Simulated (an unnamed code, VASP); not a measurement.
# Two plane-wave programs on CoH

```
Co H
1.0
     0.00000    1.82528    1.82528
     1.82528    0.00000    1.82528
     1.82528    1.82528    0.00000
Co H
1 1
Direct
  0.00000 0.00000 0.00000
  0.50000 0.50000 0.50000
```

Alike in both runs: functional PBEsol; k mesh 20 × 20 × 20; occupations gaussian, width 0.1 eV; collinear spin.

The unnamed code relaxed the structure, and its values are those at the end. VASP's run is a single point on that final structure, the one shown.

```csv
,VASP,unnamed code
version,VASP 6.6.1,unnamed code
potentials or method,"VASP PAW PBE potentials, release 64 (Co, H), cutoff 520 eV","scalar-relativistic, plane waves, PAW"
valence electrons in the cell,10,18
```

The unnamed code gave:

| Item | Value |
| --- | --- |
| gap on the k mesh at the Fermi level (eV) | none |
| pressure (GPa) | 0.0 |
| net moment per atom (μB) | 0.57 |
| size of the moment on the site where the two differ most (μB) | 1.12 |

**Question.** What did VASP give for the same quantities?

**Answer.** gap on the k mesh at the Fermi level (eV): none; pressure (GPa): -0.4; net moment per atom (μB): 0.56; size of the moment on the site where the two differ most (μB): 1.16.

VASP's potentials were made for PBE, not for PBEsol. Site moments also hang on the region over which each program counts them. A gap of «none» marks a metal or a gap that the smearing closes. VASP's potentials hold 10 valence electrons a cell and the unnamed code's 18, so a difference there can come from the potentials and not from the codes.

Cost of the runs:

- unnamed code: 46 s of wall time on 1 thread of an Arm Neoverse V2, started by `dft run input.yaml --threads 1 --pin off --max-ram 2560MiB --backend cpu --events-out ev --progress --plain --runs-dir out`.

Each time is that of a single run on a host shared with other jobs, which can slow it. The unnamed code's time covers its whole relaxation, of 7 steps. The unnamed code was a development build. These times show the scale of the cost.
